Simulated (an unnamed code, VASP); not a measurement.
Cu2O in VASP and in the unnamed code

Contents of INCAR:

```
SYSTEM = Cu2O
PREC     = Accurate       ! precision mode
ENCUT    = 820            ! plane-wave cutoff, eV
EDIFF    = 1E-6           ! SCF threshold, eV
ISMEAR   = 0              ! smearing method
SIGMA    = 0.05           ! smearing width, eV
LREAL    = .FALSE.        ! projectors in reciprocal space
LASPH    = .TRUE.         ! aspherical terms in the spheres
NELM     = 120            ! most SCF steps
ALGO     = Normal         ! electronic algorithm
ISIF     = 2              ! what is computed and relaxed
LWAVE    = .FALSE.        ! write WAVECAR
LCHARG   = .FALSE.        ! write CHGCAR
GGA      = PS             ! functional
NBANDS   = 53             ! bands
GGA_COMPAT= .FALSE.
```

File KPOINTS:

```
regular mesh
0
G
  8 8 8
  0 0 0
```

The input POSCAR:

```
Cu2O
1.0
    4.0534586891      0.0000000000      0.0000000000
    0.0000000000      4.0534586891      0.0000000000
    0.0000000000      0.0000000000      4.2223528011
Cu O
4 2
Direct
    0.2500000000      0.2500000000      0.2500000000
    0.2500000000      0.7500000000      0.7500000000
    0.7500000000      0.7500000000      0.2500000000
    0.7500000000      0.2500000000      0.7500000000
    0.0000000000      0.0000000000      0.0000000000
    0.5000000000      0.5000000000      0.5000000000
```

Input for the unnamed code:

```yaml
crystal:
  lattice:
    - [4.0534586891, 0.0, 0.0]
    - [0.0, 4.0534586891, 0.0]
    - [0.0, 0.0, 4.2223528011]
  atoms:
    - { symbol: Cu, position: [0.25, 0.25, 0.25] }
    - { symbol: Cu, position: [0.25, 0.75, 0.75] }
    - { symbol: Cu, position: [0.75, 0.75, 0.25] }
    - { symbol: Cu, position: [0.75, 0.25, 0.75] }
    - { symbol: O, position: [0.0, 0.0, 0.0] }
    - { symbol: O, position: [0.5, 0.5, 0.5] }
basis:
  ecutwfc: 420
kpoints:
  mp_grid: { grid: [8, 8, 8] }
hamiltonian:
  xc: pbesol
scf:
  occupations: { method: gaussian, width: 0.05 }
output:
  forces: true
  stress: true
  eigenvalues: true
```

Change from the starting cell: strain -0.040 along x and y, +0.000 along z, atoms carried along.

Alike in both runs: task single point; functional PBEsol; k mesh 8 × 8 × 8; occupations gaussian, width 0.05 eV; no spin polarisation.

```csv
,VASP,unnamed code
version,VASP 6.6.1,unnamed code
potentials or method,"VASP PAW PBE potentials, release 64 (Cu_sv_GW, O)","scalar-relativistic, plane waves, PAW"
plane-wave cutoff (eV),820,420
valence electrons in the cell,88,88
```

```tsv
	VASP	unnamed code	unnamed code less VASP
gap on the k mesh at the Fermi level (eV)	0.52	0.53	+0.010
least direct gap on the mesh (eV)	0.52	0.53	+0.010
pressure (GPa)	11.8	12.9	+1.08
traceless stress, the component that is largest in VASP (GPa)	-0.15	-0.15	-0.002
```

VASP's potentials were made for PBE, not for PBEsol. With one functional, cell and mesh, what is left measures potentials, basis and numerics.

Cost of the runs:

- unnamed code: 8.9 s of wall time on 2 threads of an Arm Neoverse V1, started by `dft run input.yaml --threads 2 --pin off --max-ram 5120MiB --backend cpu --events-out ev --progress --plain --runs-dir out`.

Each time is that of a single run on a shared host, so it is rough. A run may also have computed things that aren't shown. The unnamed code was a development build. These times show the scale of the cost.
